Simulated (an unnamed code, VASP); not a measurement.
# One calculation of CoPtO2, two programs

The input INCAR:

```
SYSTEM = CoPtO2
PREC     = Accurate       ! precision mode
ENCUT    = 520            ! plane-wave cutoff, eV
EDIFF    = 1E-7           ! SCF threshold, eV
ISMEAR   = 0              ! smearing method
SIGMA    = 0.15           ! smearing width, eV
LREAL    = .False.        ! projectors in reciprocal space
LASPH    = .True.         ! aspherical terms in the spheres
NELM     = 80             ! most SCF steps
ALGO     = Fast           ! electronic algorithm
ISIF     = 2              ! what is computed and relaxed
LWAVE    = .False.        ! write WAVECAR
LCHARG   = .True.         ! write CHGCAR
GGA      = PE             ! functional
LELF     = .True.         ! ELF
LVHAR    = .True.       
NBANDS   = 24             ! bands
```

File KPOINTS:

```
Automatic mesh
0
Gamma
  18 18 18
  0 0 0
```

The input POSCAR:

```
CoPtO2
1.0
    1.3845731292      0.7993836689      5.8716683907
   -1.3845731292      0.7993836689      5.8716683907
    0.0000000000     -1.5987673378      5.8716683907
Co Pt O
1 1 2
Direct
    0.5000000000      0.5000000000      0.5000000000
    0.0000000000      0.0000000000      0.0000000000
    0.8876528272      0.8876528272      0.8876528272
    0.1123471728      0.1123471728      0.1123471728
```

Input for the unnamed code:

```yaml
crystal:
  lattice:
    - [1.3845731292, 0.7993836689, 5.8716683907]
    - [-1.3845731292, 0.7993836689, 5.8716683907]
    - [0.0, -1.5987673378, 5.8716683907]
  atoms:
    - { symbol: Co, position: [0.5, 0.5, 0.5] }
    - { symbol: Pt, position: [0.0, 0.0, 0.0] }
    - { symbol: O, position: [0.8876528272, 0.8876528272, 0.8876528272] }
    - { symbol: O, position: [0.1123471728, 0.1123471728, 0.1123471728] }
basis:
  ecutwfc: 420
kpoints:
  mp_grid: { grid: [18, 18, 18] }
hamiltonian:
  xc: pbe
scf:
  occupations: { method: gaussian, width: 0.15 }
output:
  forces: true
  stress: true
  eigenvalues: true
```

Change from the starting cell: strain -0.030 along x and y, -0.015 along z, atoms carried along.

Alike in both runs: task single point; functional PBE; k mesh 18 × 18 × 18; occupations gaussian, width 0.15 eV; no spin polarisation.

```csv
,VASP,unnamed code
version,VASP 6.6.1,unnamed code
potentials or method,"VASP PAW PBE potentials, release 64 (Co, Pt, O)","scalar-relativistic, plane waves, PAW"
plane-wave cutoff (eV),520,420
valence electrons in the cell,31,47
```

```csv
,VASP,unnamed code,unnamed code less VASP
gap on the k mesh at the Fermi level (eV),none,none,-
pressure (GPa),21.3,21.2,-0.10
"traceless stress, the component that is largest in VASP (GPa)",-0.25,-0.77,-0.515
rms of the force components (eV/Å),0.160,0.157,-0.0036
```

Atom by atom the forces differ by 0.004 eV/Å (rms over components). A gap of «none» marks a metal or a gap that the smearing closes. VASP's potentials hold 31 valence electrons a cell and the unnamed code's 47, so a difference there can come from the potentials and not from the codes.

Spin-orbit coupling is off throughout.

Cost of the runs:

- unnamed code: 40 s of wall time on 2 threads of an Intel Xeon at 2.5 GHz (Skylake/Cascade Lake), started by `dft run input.yaml --threads 2 --pin off --max-ram 5120MiB --backend cpu --events-out ev --progress --plain --runs-dir out`.

Each run was timed once on a shared host, so it is rough. A time includes anything else that the run computed. The unnamed code was a development build.
